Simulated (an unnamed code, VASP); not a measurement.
This is a calculation of Cd2S for VASP 6.6.1.

File INCAR:

```
PREC = Accurate
ENCUT = 520
EDIFF = 1E-6
ISMEAR = -1
SIGMA = 0.03
LREAL = False
LASPH = True
NELM = 100
ALGO = Normal
ISIF = 2
LWAVE = False
LCHARG = False
GGA = PS
NBANDS = 22
```

Contents of KPOINTS:

```
regular mesh
0
Gamma
  5 5 3
```

POSCAR

```
Cd2S
1.0
    3.9626700490      0.0000000000      0.0000000000
   -1.9813350245      3.4317729293      0.0000000000
    0.0000000000      0.0000000000      5.8091920000
Cd S
2 1
Direct
    0.3333333333      0.6666666667      0.9327170000
    0.6666666667      0.3333333333      0.5787350000
    0.3333333333      0.6666666667      0.3657050000
```

Potentials or basis: VASP PAW PBE potentials, release 64 (Cd, S).

Launch:

```console
$ cat potpaw_PBE.64/Cd/POTCAR potpaw_PBE.64/S/POTCAR > POTCAR
$ mpirun -np 1 vasp_std > vasp.out
```

Translate it to the unnamed code. Potentials there: all-electron LAPW, scalar-relativistic.

As run (the cutoff follows the program's own potentials):

File input.yaml:

```yaml
crystal:
  lattice:
    - [3.962670049, 0.0, 0.0]
    - [-1.9813350245, 3.4317729293, 0.0]
    - [0.0, 0.0, 5.809192]
  atoms:
    - { symbol: Cd, position: [0.3333333333, 0.6666666667, 0.932717] }
    - { symbol: Cd, position: [0.6666666667, 0.3333333333, 0.578735] }
    - { symbol: S, position: [0.3333333333, 0.6666666667, 0.365705] }
kpoints:
  mp_grid: { grid: [5, 5, 3] }
scf:
  occupations: { method: fermi_dirac, width: 0.03 }
hamiltonian:
  xc: pbesol
  pseudopotentials: { kind: all_electron, lapw: { basis_error: 0.002 } }
output:
  forces: true
  stress: true
  eigenvalues: true
```

Potentials or basis: all-electron LAPW, scalar-relativistic.

Command:

```console
$ dft run input.yaml --threads 2 --pin off --max-ram 8192MiB --backend cpu --events-out ev --progress --plain --runs-dir out
```

Both were run:

|  | VASP | unnamed code | unnamed code less VASP |
| --- | --- | --- | --- |
| gap on the k mesh at the Fermi level (eV) | 1.20 | 1.20 | 0.000 |
| least direct gap on the mesh (eV) | 1.38 | 1.38 | -0.007 |
| pressure (GPa) | -3.0 | -3.3 | -0.26 |
| traceless stress, the component that is largest in VASP (GPa) | -0.70 | -0.78 | -0.078 |
| rms of the force components (eV/Å) | 0.042 | 0.049 | +0.0065 |

VASP's potentials were made for PBE, not for PBEsol. Atom by atom the forces differ by 0.011 eV/Å (rms over components). The unnamed code ran all-electron here, and VASP with PAW potentials.

How long it took:

- unnamed code: 2.3 s of wall time on 2 threads of an AMD EPYC 9R45 (Zen 5), started by `dft run input.yaml --threads 2 --pin off --max-ram 8192MiB --backend cpu --events-out ev --progress --plain --runs-dir out`.

Each run was timed once on a host shared with other jobs, which can slow it. A time includes anything else that the run computed. The unnamed code was a development build.
